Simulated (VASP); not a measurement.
# LiBr (Fm-3m) in VASP: settings compared

The runs below take LiBr through single point, with RPBE, PBE, LDA.

All numbers are computed with VASP 6.6.1; they aren't measurements. Logs are shortened: lines on timing, memory, paths and dates and some standing lists are left out, and cuts for length are marked.

**1. The cell of the first run**

Symmetry: Fm-3m, No. 225, cubic system. Conventional cell: a = 5.501 Å, b = 5.501 Å, c = 5.501 Å, α = 90.00°, β = 90.00°, γ = 90.00°. Br (site symmetry m-3m) has 6 Li at 2.75 Å within 3.6 Å. Li (site symmetry m-3m) has 6 Br at 2.75 Å within 3.6 Å.

**2. Single point, RPBE**

File INCAR:

```
PREC     = Accurate       # precision mode
ENCUT    = 750            # plane-wave cutoff, eV
EDIFF    = 1E-6           # SCF threshold, eV
ISMEAR   = 0              # smearing method
SIGMA    = 0.02           # smearing width, eV
LREAL    = False          # projectors in reciprocal space
LASPH    = True           # aspherical terms in the spheres
NELM     = 120            # most SCF steps
ALGO     = Normal         # electronic algorithm
ISIF     = 2              # what is computed and relaxed
LWAVE    = False          # write WAVECAR
LCHARG   = True           # write CHGCAR
GGA      = RP             # functional
LELF     = True           # ELF
LVHAR    = True         
NBANDS   = 12             # bands
GGA_COMPAT= False
```

File KPOINTS:

```
Automatic mesh
0
Gamma
  8 8 8
```

File POSCAR:

```
LiBr
1.0
    0.0000000000      2.7506500000      2.7506500000
    2.7506500000      0.0000000000      2.7506500000
    2.7506500000      2.7506500000      0.0000000000
Br Li
1 1
Direct
    0.5000000000      0.5000000000      0.5000000000
    0.0000000000      0.0000000000      0.0000000000
```

Potentials or basis: VASP PAW PBE potentials, release 64 (Br, Li_sv).

Started as:

```
> cat potpaw_PBE.64/Br/POTCAR potpaw_PBE.64/Li_sv/POTCAR > POTCAR
> mpirun -np 1 vasp_std > vasp.out
```

OUTCAR:

```text
PREC = Accurate
   ENCUT = 750
   EDIFF = 1E-6
   ISMEAR = 0
   LREAL = False
   LASPH = True
   NELM = 120
   ISIF = 2
   GGA = RP

 ion  position               nearest neighbor table
   1  0.500  0.500  0.500-
   2  0.000  0.000  0.000-

  LATTYP: Found a face centered cubic cell.
 ALAT       =     5.5013000000

  Lattice vectors:

 A1 = (   0.0000000000,   2.7506500000,   2.7506500000)
 A2 = (   2.7506500000,   0.0000000000,   2.7506500000)
 A3 = (   2.7506500000,   2.7506500000,   0.0000000000)

Analysis of symmetry for initial positions (statically):
=====================================================================
 Subroutine PRICEL returns:
 Original cell was already a primitive cell.

 Routine SETGRP: Setting up the symmetry group for a
 face centered cubic supercell.

 Subroutine GETGRP returns: Found 48 space group operations
 (whereof 48 operations were pure point group operations)
 out of a pool of 48 trial point group operations.

The static configuration has the point symmetry O_h .

Analysis of symmetry for dynamics (positions and initial velocities):
=====================================================================
 Subroutine PRICEL returns:
 Original cell was already a primitive cell.

 Routine SETGRP: Setting up the symmetry group for a
 face centered cubic supercell.

 Subroutine GETGRP returns: Found 48 space group operations
 (whereof 48 operations were pure point group operations)
 out of a pool of 48 trial point group operations.

The dynamic configuration has the point symmetry O_h .

 Subroutine INISYM returns: Found 48 space group operations
 (whereof 48 operations are pure point group operations),
 and found     1 'primitive' translations

----------------------------------------------------------------------------------------

                                     Primitive cell

  volume of cell :      41.6233

  direct lattice vectors                    reciprocal lattice vectors
     0.000000000  2.750650000  2.750650000    -0.181775217  0.181775217  0.181775217
     2.750650000  0.000000000  2.750650000     0.181775217 -0.181775217  0.181775217
     2.750650000  2.750650000  0.000000000     0.181775217  0.181775217 -0.181775217

  length of vectors
     3.890006535  3.890006535  3.890006535     0.314843911  0.314843911  0.314843911

  position of ions in fractional coordinates (direct lattice)
     0.500000000  0.500000000  0.500000000
     0.000000000  0.000000000  0.000000000

  ion indices of the primitive-cell ions
[... 79 lines left out ...]
   IBRION =     -1    ionic relax: 0-MD 1-quasi-New 2-CG
   NFREE  =      0    steps in history (QN), initial steepest desc. (CG)
   ISIF   =      2    stress and relaxation
   ISYM   =      2    0-nonsym 1-usesym 2-fastsym
   POTIM  = 0.5000    time-step for ionic-motion
   TEBEG  =    0.0;   TEEND  =   0.0 temperature during run
   PSTRESS=    0.0 pullay stress
   NELECT =      10.0000    total number of electrons
   NUPDOWN=      -1.0000    fix difference up-down
   EMIN   =  10.00;   EMAX   =-10.00  energy-range for DOS
   EFERMI =   0.00;   METHOD = LEGACY
   ISMEAR =     0;   SIGMA  =   0.02  broadening in eV -4-tet -1-fermi 0-gaus
   EFERMI_NEDOS =   21; number of points for ismear=-14 and -15
   IALGO  =     38    algorithm
   IMIX   =      4    mixing-type and parameters
     AMIX     =   0.40;   BMIX     =  1.00
     AMIX_MAG =   1.60;   BMIX_MAG =  1.00
  volume/ion in A,a.u.               =      20.81       140.44
  Fermi-wavevector in a.u.,A,eV,Ry     =   1.017723  1.923217 14.092366  1.035760
  Thomas-Fermi vector in A             =   2.151140
   LORBIT       =      0    0 simple, 1 ext, 2 COOP (PROOUT), +10 PAW based schemes
   GGA     = RP    functional components
   LHFCALC =     F    Hartree Fock is set to
   AEXX    =    0.0000 exact exchange contribution
   IVDW    =     0    specifies the selected vdW correction
   LEPSILON=     F    determine dielectric tensor
   LRPA    =     F    only Hartree local field effects (RPA)
 non-spin polarized calculation
 Gauss-broadening in eV      SIGMA  =   0.02
  energy-cutoff  :      750.00
  volume of cell :       41.62
 maximum number of plane-waves:      1964
   NGX = 17   NGY = 17   NGZ = 17

 number of electron      10.0000001 magnetization

 Free energy of the ion-electron system (eV)
  ---------------------------------------------------
  ext. energy  EPLUGINS =         0.00000000
  ---------------------------------------------------
  free energy    TOTEN  =        -6.25734164 eV

  energy without entropy =       -6.25734164  energy(sigma->0) =       -6.25734164

 E-fermi :   0.5823     XC(G=0):  -8.2272

 val. band max:        0.4057824465   @ k =   0.0000   0.0000   0.0000
 cond. band min:       5.5766622747   @ k =   0.0000   0.0000   0.0000
 fundamental gap:      5.1708798282
 Fermi energy:         0.5822546162

 k-point     1 :       0.0000    0.0000    0.0000
  band No.  band energies     occupation
      1     -44.2553      2.00000
      2     -12.9816      2.00000
      3       0.4058      2.00000
      4       0.4058      2.00000
      5       0.4058      2.00000
      6       5.5767      0.00000
      7      11.0054      0.00000
      8      11.0054      0.00000
      9      11.0054      0.00000
     10      12.8678      0.00000
     11      12.8678      0.00000
     12      12.8678      0.00000
[... 331 lines left out ...]
 k-point    24 :      -0.3750    0.2500    0.1250
  band No.  band energies     occupation
      1     -44.2542      2.00000
      2     -12.4243      2.00000
      3      -2.1414      2.00000
      4      -0.9042      2.00000
      5      -0.1904      2.00000
      6       7.6383      0.00000
      7       8.4271      0.00000
      8       9.7612      0.00000
      9      11.2378      0.00000
     10      14.1015      0.00000
     11      14.5418      0.00000
     12      17.0264      0.00000

 [... further k-points ...]
[... 5 lines left out ...]
  --------------------------------------------------------------------------------------
  -------------------------------------------------------------------------------------
  Total        0.4051266      0.4051266      0.4051266     -0.0000000     -0.0000000      0.0000000
  in kB       15.5942826     15.5942826     15.5942826     -0.0000000     -0.0000000      0.0000000
  external PRESSURE =      15.5942826 kB  Pullay stress =       0.0000000 kB

 VOLUME and BASIS-vectors are now :
 -----------------------------------------------------------------------------
  energy-cutoff  :      750.00
  volume of cell :       41.62
      direct lattice vectors                 reciprocal lattice vectors
     0.000000000  2.750650000  2.750650000    -0.181775217  0.181775217  0.181775217
     2.750650000  0.000000000  2.750650000     0.181775217 -0.181775217  0.181775217
     2.750650000  2.750650000  0.000000000     0.181775217  0.181775217 -0.181775217

 POSITION                                       TOTAL-FORCE (eV/Angst)
 -----------------------------------------------------------------------------------
      2.75065      2.75065      2.75065        -0.000000      0.000000      0.000000
      0.00000      0.00000      0.00000         0.000000     -0.000000     -0.000000
 -----------------------------------------------------------------------------------
    total drift:                                0.000000      0.000000      0.000000

  FREE ENERGIE OF THE ION-ELECTRON SYSTEM (eV)
  ---------------------------------------------------
  free  energy   TOTEN  =        -6.2573416370 eV

  energy  without entropy=       -6.2573416370  energy(sigma->0) =       -6.25734164
```

Run time: 12 s. Hardware: 1 thread of Intel Xeon 6975P-C (Granite Rapids), shared host; peak memory 0.2 GiB.

Results:

| Quantity | Value |
| --- | --- |
| Free energy | -6.2573 eV |
| Pressure | 1.6 GPa |
| Band gap on the k mesh | 5.17 eV, direct |

Caveat: the PAW data sets were made with another functional, which shifts forces and pressure a little.

**3. Single point, PBE**

File INCAR:

```
SYSTEM = LiBr
PREC = Accurate
ENCUT = 750
EDIFF = 1E-6
ISMEAR = -1
SIGMA = 0.03
LREAL = .False.
LASPH = .True.
NELM = 120
ALGO = Normal
ISIF = 2
LWAVE = .False.
LCHARG = .True.
GGA = PE
LELF = .True.
LVHAR = .True.
NBANDS = 12
GGA_COMPAT = .False.
```

File KPOINTS:

```
regular mesh
0
Gamma
  4 4 4
  0 0 0
```

POSCAR is that of step 2.

Potentials or basis: VASP PAW PBE potentials, release 64 (Br, Li_sv).

Started as:

```
> cat potpaw_PBE.64/Br/POTCAR potpaw_PBE.64/Li_sv/POTCAR > POTCAR
> mpirun -np 1 vasp_std > vasp.out
```

OUTCAR:

```text
SYSTEM = LiBr
   PREC = Accurate
   ENCUT = 750
   EDIFF = 1E-6
   ISMEAR = -1
   LREAL = .False.
   LASPH = .True.
   NELM = 120
   ISIF = 2
   GGA = PE

 ion  position               nearest neighbor table
   1  0.500  0.500  0.500-
   2  0.000  0.000  0.000-

  LATTYP: Found a face centered cubic cell.
 ALAT       =     5.5013000000

  Lattice vectors:

 A1 = (   0.0000000000,   2.7506500000,   2.7506500000)
 A2 = (   2.7506500000,   0.0000000000,   2.7506500000)
[... 284 lines left out ...]
     12      17.6626      0.00000

------------------------ aborting loop because EDIFF is reached ----------------------------------------

  FORCE on cell =-STRESS in cart. coord.  units (eV):
  Direction    XX          YY          ZZ          XY          YZ          ZX
  --------------------------------------------------------------------------------------
  -------------------------------------------------------------------------------------
  Total        0.0619248      0.0619248      0.0619248     -0.0000000     -0.0000000      0.0000000
  in kB        2.3836329      2.3836329      2.3836329     -0.0000000     -0.0000000      0.0000000
  external PRESSURE =       2.3836329 kB  Pullay stress =       0.0000000 kB

 VOLUME and BASIS-vectors are now :
 -----------------------------------------------------------------------------
  energy-cutoff  :      750.00
  volume of cell :       41.62
      direct lattice vectors                 reciprocal lattice vectors
     0.000000000  2.750650000  2.750650000    -0.181775217  0.181775217  0.181775217
     2.750650000  0.000000000  2.750650000     0.181775217 -0.181775217  0.181775217
     2.750650000  2.750650000  0.000000000     0.181775217  0.181775217 -0.181775217

 POSITION                                       TOTAL-FORCE (eV/Angst)
 -----------------------------------------------------------------------------------
      2.75065      2.75065      2.75065         0.000000      0.000000     -0.000000
      0.00000      0.00000      0.00000        -0.000000     -0.000000      0.000000
 -----------------------------------------------------------------------------------
    total drift:                                0.000000      0.000000      0.000000

  FREE ENERGIE OF THE ION-ELECTRON SYSTEM (eV)
  ---------------------------------------------------
  free  energy   TOTEN  =        -6.6308912285 eV

  energy  without entropy=       -6.6308912285  energy(sigma->0) =       -6.63089123
```

OSZICAR:

```text
N       E                     dE             d eps       ncg     rms          rms(c)
DAV:   1     0.474021182889E+02    0.47402E+02   -0.45872E+03   192   0.952E+02
DAV:   2    -0.346783743326E+01   -0.50870E+02   -0.48955E+02   252   0.148E+02
DAV:   3    -0.659326332365E+01   -0.31254E+01   -0.31147E+01   264   0.378E+01
DAV:   4    -0.666011867685E+01   -0.66855E-01   -0.66810E-01   276   0.544E+00
DAV:   5    -0.666059603682E+01   -0.47736E-03   -0.47736E-03   252   0.456E-01    0.194E+00
DAV:   6    -0.662608172570E+01    0.34514E-01   -0.66313E-02   252   0.118E+00    0.119E+00
DAV:   7    -0.662836340654E+01   -0.22817E-02   -0.40270E-02   268   0.107E+00    0.441E-01
DAV:   8    -0.663085934985E+01   -0.24959E-02   -0.45684E-03   220   0.449E-01    0.657E-02
DAV:   9    -0.663085550633E+01    0.38435E-05   -0.11532E-04   240   0.810E-02    0.255E-02
DAV:  10    -0.663089031279E+01   -0.34806E-04   -0.54110E-05   224   0.483E-02    0.141E-02
DAV:  11    -0.663089122852E+01   -0.91573E-06   -0.50694E-06   244   0.129E-02
   1 F= -.66308912E+01 E0= -.66308912E+01  d E =-.836204E-13
```

Wall time 18 s (1 thread of Intel Xeon 8259CL, shared host); peak memory 0.2 GiB.

What came out:

```
Free energy            : -6.6309 eV
Pressure               : 0.2 GPa
Band gap on the k mesh : 4.94 eV, direct
```

Levels at points of the mesh, in eV from the valence-band top:
| k point | band 3 | band 4 | band 5 | band 6 | band 7 | band 8 |
| --- | --- | --- | --- | --- | --- | --- |
| (0.00, 0.00, 0.00) | 0.00 | 0.00 | 0.00 | 4.94 | 10.50 | 10.50 |
| (0.50, 0.00, 0.00) | -2.88 | -0.26 | -0.26 | 5.62 | 8.10 | 8.10 |
| (0.50, 0.50, 0.00) | -2.88 | -1.14 | -1.14 | 6.24 | 7.11 | 11.62 |

Caveat: the k points lie up to 0.49 Å⁻¹ apart.

**4. Single point, RPBE, collinear spin, zero start**

File INCAR:

```
SYSTEM = LiBr
ALGO     = Normal         ! electronic algorithm
EDIFF    = 1E-6           ! SCF threshold, eV
ENCUT    = 750            ! plane-wave cutoff, eV
GGA      = RP             ! functional
GGA_COMPAT= .False.      
ISIF     = 2              ! what is computed and relaxed
ISMEAR   = -5             ! smearing method
ISPIN    = 2              ! spin polarisation
LASPH    = .True.         ! aspherical terms in the spheres
LCHARG   = .False.        ! write CHGCAR
LORBIT   = 11             ! projections on sites
LREAL    = .False.        ! projectors in reciprocal space
LWAVE    = .False.        ! write WAVECAR
MAGMOM   = 0 0            ! initial moments
NBANDS   = 16             ! bands
NELM     = 200            ! most SCF steps
NUPDOWN  = 0.0            ! fixed moment
PREC     = Accurate       ! precision mode
SIGMA    = 0.05           ! smearing width, eV
```

File KPOINTS:

```
k-points
0
Gamma
  8 8 8
  0 0 0
```

POSCAR is that of step 3.

Started as:

```
> cat potpaw_PBE.64/Br/POTCAR potpaw_PBE.64/Li_sv/POTCAR > POTCAR
> mpirun -np 1 vasp_std > vasp.out
```

Run time: 1.9 min. Hardware: 1 thread of Intel Xeon 8259CL, shared host; peak memory 0.26 GiB.

The run converged. Its results:

```
Free energy                                           : -6.2573 eV
Pressure                                              : 1.6 GPa
Net moment                                            : 0.00 μB per cell
Valence electrons inside the program's atomic spheres : Br 4.94; Li 2.03
```

Caveat: the PAW data sets were made with another functional, which shifts forces and pressure a little; the total moment is fixed, so each spin has its own Fermi level.

**5. Single point, LDA**

File INCAR:

```
SYSTEM = LiBr
PREC = Accurate ; ENCUT = 750
EDIFF = 1E-6 ; ISMEAR = -1
SIGMA = 0.05 ; LREAL = .False.
LASPH = .True. ; NELM = 120
ALGO = Normal ; ISIF = 2
LWAVE = .False. ; LCHARG = .False.
GGA = CA ; NBANDS = 12
GGA_COMPAT = .False.
```

File KPOINTS:

```
Automatic mesh
0
Gamma
  8 8 8
  0 0 0
```

POSCAR is that of step 4.

Potentials or basis: VASP PAW LDA potentials, release 64 (Br, Li_sv).

Started as:

```
> cat potpaw_LDA.64/Br/POTCAR potpaw_LDA.64/Li_sv/POTCAR > POTCAR
> mpirun -np 1 vasp_std > vasp.out
```

Wall time 28 s (1 thread of Intel Xeon 8259CL, shared host); peak memory 0.18 GiB.

Results (log left out):

* Free energy: -7.3324 eV
* Pressure: -2.8 GPa
* Band gap on the k mesh: 4.66 eV, direct

Levels at points of the mesh, in eV from the valence-band top:
| k point | band 1 | band 2 | band 3 | band 4 | band 5 | band 6 | band 7 | band 8 | band 9 | band 10 |
| --- | --- | --- | --- | --- | --- | --- | --- | --- | --- | --- |
| (0.00, 0.00, 0.00) | -43.33 | -13.46 | 0.00 | 0.00 | 0.00 | 4.66 | 10.35 | 10.35 | 10.35 | 11.94 |
| (0.50, 0.00, 0.00) | -43.33 | -12.99 | -2.94 | -0.26 | -0.26 | 5.35 | 7.89 | 7.89 | 11.53 | 13.76 |
| (0.50, 0.50, 0.00) | -43.33 | -12.79 | -2.95 | -1.16 | -1.16 | 6.07 | 6.90 | 11.35 | 12.14 | 12.14 |

**6. Overview**

```tsv
level	potentials or basis	spin	fixed moment (μB)	k mesh	smearing	gap on the mesh (eV)	pressure (GPa)
RPBE	VASP PAW PBE potentials, release 64 (Br, Li_sv)	off	-	8 × 8 × 8	gaussian 0.02 eV	5.17	1.6
PBE	VASP PAW PBE potentials, release 64 (Br, Li_sv)	off	-	4 × 4 × 4	fermi-dirac 0.03 eV	4.94	0.2
RPBE	VASP PAW PBE potentials, release 64 (Br, Li_sv)	collinear, zero start	0.0	8 × 8 × 8	tetrahedron	-	1.6
LDA	VASP PAW LDA potentials, release 64 (Br, Li_sv)	off	-	8 × 8 × 8	fermi-dirac 0.05 eV	4.66	-2.8
```

Alike in all rows: task single point; cell as given; cutoff (eV) 750.

Caveats: some runs use coarse meshes; the PAW data sets were made with another functional, which shifts forces and pressure a little (some runs); the total moment is fixed, so each spin has its own Fermi level (some runs).

Total energies depend on the potentials used, so only differences within one code and one set of settings carry meaning.
